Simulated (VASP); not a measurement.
# AlCu3 (Fm-3m) in VASP: single point with LDA

Aim: the single point of AlCu3 with LDA.

Everything below comes from runs of VASP 6.6.1. Logs are shortened: lines on timing, memory, paths and dates and some standing lists are left out, and cuts for length are marked.

## 1. The cell of the first run

It takes space group Fm-3m (No. 225, cubic). Conventional cell: a = 5.700 Å, b = 5.700 Å, c = 5.700 Å, α = 90.00°, β = 90.00°, γ = 90.00°. Al (site symmetry m-3m) has 14 Cu at 2.47 to 2.85 Å within 3.3 Å. Within 3.3 Å of Cu (site symmetry m-3m) lie 8 Cu at 2.47 Å and 6 Al at 2.85 Å. Within 3.3 Å of Cu (site symmetry -43m) lie 4 Al at 2.47 Å and 10 Cu at 2.47 to 2.85 Å.

## 2. Single point, LDA

INCAR reads:

```
ALGO = Normal
EDIFF = 1E-6
ENCUT = 600
GGA_COMPAT = F
ISIF = 2
ISMEAR = -1
LASPH = T
LCHARG = F
LREAL = F
LWAVE = F
NBANDS = 26
NELM = 120
PREC = Accurate
SIGMA = 0.15
```

KPOINTS reads:

```
k-points
0
Gamma
  12 12 12
```

POSCAR reads:

```
AlCu3
1.0
    0.0000000000      2.8500014744      2.8500014744
    2.8500014744      0.0000000000      2.8500014744
    2.8500014744      2.8500014744      0.0000000000
Al Cu
1 3
Direct
    0.0000000000      0.0000000000      0.0000000000
    0.5000000000      0.5000000000      0.5000000000
    0.2500000000      0.2500000000      0.2500000000
    0.7500000000      0.7500000000      0.7500000000
```

Potentials or basis: VASP PAW LDA potentials, release 64 (Al, Cu).

The run is started by

```bash
cat potpaw_LDA.64/Al/POTCAR potpaw_LDA.64/Cu/POTCAR > POTCAR
mpirun -np 1 vasp_std > vasp.out
```

OUTCAR:

```text
EDIFF = 1E-6
   ENCUT = 600
   ISIF = 2
   ISMEAR = -1
   LASPH = T
   LREAL = F
   NELM = 120
   PREC = Accurate

 ion  position               nearest neighbor table
   1  0.000  0.000  0.000-   3 2.47   4 2.47   4 2.47   4 2.47   4 2.47   3 2.47   3 2.47   3 2.47
                             2 2.85   2 2.85   2 2.85   2 2.85   2 2.85   2 2.85
   2  0.500  0.500  0.500-   3 2.47   4 2.47   3 2.47   3 2.47   3 2.47   4 2.47   4 2.47   4 2.47
                             1 2.85   1 2.85   1 2.85   1 2.85   1 2.85   1 2.85
   3  0.250  0.250  0.250-   1 2.47   2 2.47   1 2.47   1 2.47   1 2.47   2 2.47   2 2.47   2 2.47

   4  0.750  0.750  0.750-   1 2.47   2 2.47   2 2.47   2 2.47   2 2.47   1 2.47   1 2.47   1 2.47

  LATTYP: Found a face centered cubic cell.
 ALAT       =     5.7000029488

  Lattice vectors:

 A1 = (   0.0000000000,   2.8500014744,   2.8500014744)
 A2 = (   2.8500014744,   0.0000000000,   2.8500014744)
 A3 = (   2.8500014744,   2.8500014744,   0.0000000000)

Analysis of symmetry for initial positions (statically):
=====================================================================
 Subroutine PRICEL returns:
 Original cell was already a primitive cell.

 Routine SETGRP: Setting up the symmetry group for a
 face centered cubic supercell.

 Subroutine GETGRP returns: Found 48 space group operations
 (whereof 48 operations were pure point group operations)
 out of a pool of 48 trial point group operations.

The static configuration has the point symmetry O_h .

Analysis of symmetry for dynamics (positions and initial velocities):
=====================================================================
 Subroutine PRICEL returns:
 Original cell was already a primitive cell.

 Routine SETGRP: Setting up the symmetry group for a
 face centered cubic supercell.

 Subroutine GETGRP returns: Found 48 space group operations
 (whereof 48 operations were pure point group operations)
 out of a pool of 48 trial point group operations.

The dynamic configuration has the point symmetry O_h .

 Subroutine INISYM returns: Found 48 space group operations
 (whereof 48 operations are pure point group operations),
 and found     1 'primitive' translations

[... 81 lines left out ...]
   number of dos      NEDOS =    301   number of ions     NIONS =      4
   total plane-waves  NPLWV =  32768
   dimension x,y,z NGX =    32 NGY =   32 NGZ =   32
   dimension x,y,z NGXF=    64 NGYF=   64 NGZF=   64
   ions per type =               1   3
   NGX,Y,Z   is equivalent  to a cutoff of  13.20, 13.20, 13.20 a.u.
   NGXF,Y,Z  is equivalent  to a cutoff of  26.40, 26.40, 26.40 a.u.
 SYSTEM =  unknown system
   PREC   = accura    normal or accurate (medium, high low for compatibility)
   ISTART =      0    job   : 0-new  1-cont  2-samecut
   ICHARG =      2    charge: 1-file 2-atom 10-const
   ISPIN  =      1    spin polarized calculation?
   LNONCOLLINEAR =      F non collinear calculations
   LSORBIT =      F    spin-orbit coupling
   LASPH  =      T    aspherical Exc in radial PAW
   ENCUT  =  600.0 eV  44.10 Ry    6.64 a.u.   8.05  8.05  8.05*2*pi/ulx,y,z
   NELM   =    120;   NELMIN=  2; NELMDL= -5     # of ELM steps
   EDIFF  = 0.1E-05   stopping-criterion for ELM
   LREAL  =      F    real-space projection
[... 7 lines left out ...]
   TEBEG  =    0.0;   TEEND  =   0.0 temperature during run
   PSTRESS=    0.0 pullay stress
   NELECT =      36.0000    total number of electrons
   NUPDOWN=      -1.0000    fix difference up-down
   EMIN   =  10.00;   EMAX   =-10.00  energy-range for DOS
   EFERMI =   0.00;   METHOD = LEGACY
   ISMEAR =    -1;   SIGMA  =   0.15  broadening in eV -4-tet -1-fermi 0-gaus
   EFERMI_NEDOS =   21; number of points for ismear=-14 and -15
   IALGO  =     38    algorithm
   IMIX   =      4    mixing-type and parameters
     AMIX     =   0.40;   BMIX     =  1.00
     AMIX_MAG =   1.60;   BMIX_MAG =  1.00
  volume/ion in A,a.u.               =      11.57        78.11
  Fermi-wavevector in a.u.,A,eV,Ry     =   1.505407  2.844807 30.834204  2.266250
  Thomas-Fermi vector in A             =   2.616260
   LORBIT       =      0    0 simple, 1 ext, 2 COOP (PROOUT), +10 PAW based schemes
   GGA     = CA    functional components
   LHFCALC =     F    Hartree Fock is set to
   AEXX    =    0.0000 exact exchange contribution
   IVDW    =     0    specifies the selected vdW correction
   LEPSILON=     F    determine dielectric tensor
   LRPA    =     F    only Hartree local field effects (RPA)
 non-spin polarized calculation
  energy-cutoff  :      600.00
  volume of cell :       46.30
 maximum number of plane-waves:      1572
   NGX = 17   NGY = 17   NGZ = 17

 number of electron      36.0000040 magnetization

 Free energy of the ion-electron system (eV)
  ---------------------------------------------------
  ext. energy  EPLUGINS =         0.00000000
  ---------------------------------------------------
  free energy    TOTEN  =       -19.08847722 eV

  energy without entropy =      -19.01432422  energy(sigma->0) =      -19.05140072

 E-fermi :   9.0165     XC(G=0): -12.8514

 val. band max:        8.9634559290   @ k =  -0.1667   0.1667   0.0000
 cond. band min:       9.0437820560   @ k =  -0.2500   0.3333   0.0833
 fundamental gap:      0.0803261270
 Fermi energy:         9.0164955501

 k-point     1 :       0.0000    0.0000    0.0000
  band No.  band energies     occupation
      1      -1.9245      2.00000
      2       3.9925      2.00000
      3       3.9925      2.00000
      4       4.0993      2.00000
      5       4.0993      2.00000
      6       4.0993      2.00000
[... 685 lines left out ...]
     25      18.3471      0.00000
     26      19.6369      0.00000

 [... further k-points ...]
[... 5 lines left out ...]
  --------------------------------------------------------------------------------------
  -------------------------------------------------------------------------------------
  Total        0.2023868      0.2023868      0.2023868      0.0000000     -0.0000000     -0.0000000
  in kB        7.0036986      7.0036986      7.0036986      0.0000000     -0.0000000     -0.0000000
  external PRESSURE =       7.0036986 kB  Pullay stress =       0.0000000 kB

 VOLUME and BASIS-vectors are now :
 -----------------------------------------------------------------------------
  energy-cutoff  :      600.00
  volume of cell :       46.30
      direct lattice vectors                 reciprocal lattice vectors
     0.000000000  2.850001474  2.850001474    -0.175438506  0.175438506  0.175438506
     2.850001474  0.000000000  2.850001474     0.175438506 -0.175438506  0.175438506
     2.850001474  2.850001474  0.000000000     0.175438506  0.175438506 -0.175438506

 POSITION                                       TOTAL-FORCE (eV/Angst)
 -----------------------------------------------------------------------------------
      0.00000      0.00000      0.00000         0.000000      0.000000      0.000000
      2.85000      2.85000      2.85000         0.000000      0.000000      0.000000
      1.42500      1.42500      1.42500        -0.000000     -0.000000     -0.000000
      4.27500      4.27500      4.27500         0.000000      0.000000      0.000000
 -----------------------------------------------------------------------------------
    total drift:                               -0.000000     -0.000000      0.000000

  FREE ENERGIE OF THE ION-ELECTRON SYSTEM (eV)
  ---------------------------------------------------
  free  energy   TOTEN  =       -19.0884772166 eV

  energy  without entropy=      -19.0143242201  energy(sigma->0) =      -19.05140072
```

OSZICAR:

```text
N       E                     dE             d eps       ncg     rms          rms(c)
DAV:   1     0.261091091407E+03    0.26109E+03   -0.17202E+04  4000   0.250E+03
DAV:   2    -0.158346209948E+01   -0.26267E+03   -0.25108E+03  3748   0.374E+02
DAV:   3    -0.228534959865E+02   -0.21270E+02   -0.20092E+02  4280   0.148E+02
DAV:   4    -0.233477587366E+02   -0.49426E+00   -0.49248E+00  5338   0.267E+01
DAV:   5    -0.233563637062E+02   -0.86050E-02   -0.86035E-02  5734   0.279E+00    0.168E+01
DAV:   6    -0.217107609221E+02    0.16456E+01   -0.41053E+01  4502   0.162E+02    0.102E+01
DAV:   7    -0.191359662411E+02    0.25748E+01   -0.96828E+00  4554   0.769E+01    0.982E-01
DAV:   8    -0.191229293007E+02    0.13037E-01   -0.44171E-01  5552   0.158E+01    0.127E+00
DAV:   9    -0.191025022986E+02    0.20427E-01   -0.44163E-02  5356   0.114E+01    0.880E-01
DAV:  10    -0.190884027453E+02    0.14100E-01   -0.26956E-02  4730   0.480E+00    0.120E-01
DAV:  11    -0.190884999396E+02   -0.97194E-04   -0.49553E-03  5240   0.102E+00    0.655E-02
DAV:  12    -0.190884800308E+02    0.19909E-04   -0.53721E-04  4576   0.426E-01    0.213E-02
DAV:  13    -0.190885066514E+02   -0.26621E-04   -0.66847E-05  4136   0.201E-01    0.406E-02
DAV:  14    -0.190884769368E+02    0.29715E-04   -0.71831E-05  4586   0.235E-01    0.449E-03
DAV:  15    -0.190884772166E+02   -0.27978E-06   -0.69823E-06  4314   0.319E-02
   1 F= -.19088477E+02 E0= -.19051401E+02  d E =-.741530E-01
```

It took 73 s on 1 thread of Intel Xeon (Emerald Rapids), shared host; peak memory 0.21 GiB.

Results:

* Free energy: -19.0885 eV
* Pressure: 0.7 GPa
* Band gap on the k mesh: zero (bands 18 and 19 overlap by 6.03 eV)

The gap in the log of VASP goes by the Fermi energy; the results here count the filled bands.